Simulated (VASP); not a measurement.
Write the native input for VASP 6.6.1 that does the following.

| Item | Value |
| --- | --- |
| Task | single point |
| Functional | PBEsol |
| Potentials or basis | VASP PAW PBE potentials, release 64 (H, Br) |
| Cutoff | 500 eV |
| k mesh | 6 × 6 × 4 |
| Occupations | gaussian, width 0.02 eV |
| Spin | no spin polarisation |
| Dipole correction | no |
| Further INCAR settings | ALGO = Normal; EDIFF = 1e-06; NBANDS = 16 |

The structure of HBr lies in POSCAR:

```
HBr
1.0
    3.2980195477     -2.6544407117      0.0000000000
    3.2980195477      2.6544407117      0.0000000000
    0.0000000000      0.0000000000      5.1960693061
H Br
2 2
Direct
    0.9603556492      0.0396443508      0.8074518431
    0.0396443508      0.9603556492      0.3074518431
    0.7630333396      0.2369666604      0.0135481569
    0.2369666604      0.7630333396      0.5135481569
```

The input as run:

INCAR

```
SYSTEM = HBr
PREC = Accurate
ENCUT = 500
EDIFF = 1E-6
ISMEAR = 0
SIGMA = 0.02
LREAL = .False.
LASPH = .True.
NELM = 120
ALGO = Normal
ISIF = 2
LWAVE = .False.
LCHARG = .False.
GGA = PS
NBANDS = 16
GGA_COMPAT = .False.
```

KPOINTS

```
regular mesh
0
Gamma
  6 6 4
  0 0 0
```

Potentials or basis: VASP PAW PBE potentials, release 64 (H, Br).

Launch:

```sh
$ cat potpaw_PBE.64/H/POTCAR potpaw_PBE.64/Br/POTCAR > POTCAR
$ mpirun -np 1 vasp_std > vasp.out
```

It gave:

| Quantity | Value |
| --- | --- |
| Pressure | 0.0 GPa |
| Largest force | 0.018 eV/Å |
| Band gap on the k mesh | 4.77 eV |

Caveat: this functional lacks dispersion, which holds the molecules together, so the pressure and a relaxed volume are unreliable; the PAW data sets were made with another functional, which shifts forces and pressure a little.

Run time: 28 s on 1 thread of Intel(R) Xeon(R) Processor (Emerald Rapids), with other jobs on the host, peak memory 0.21 GiB.
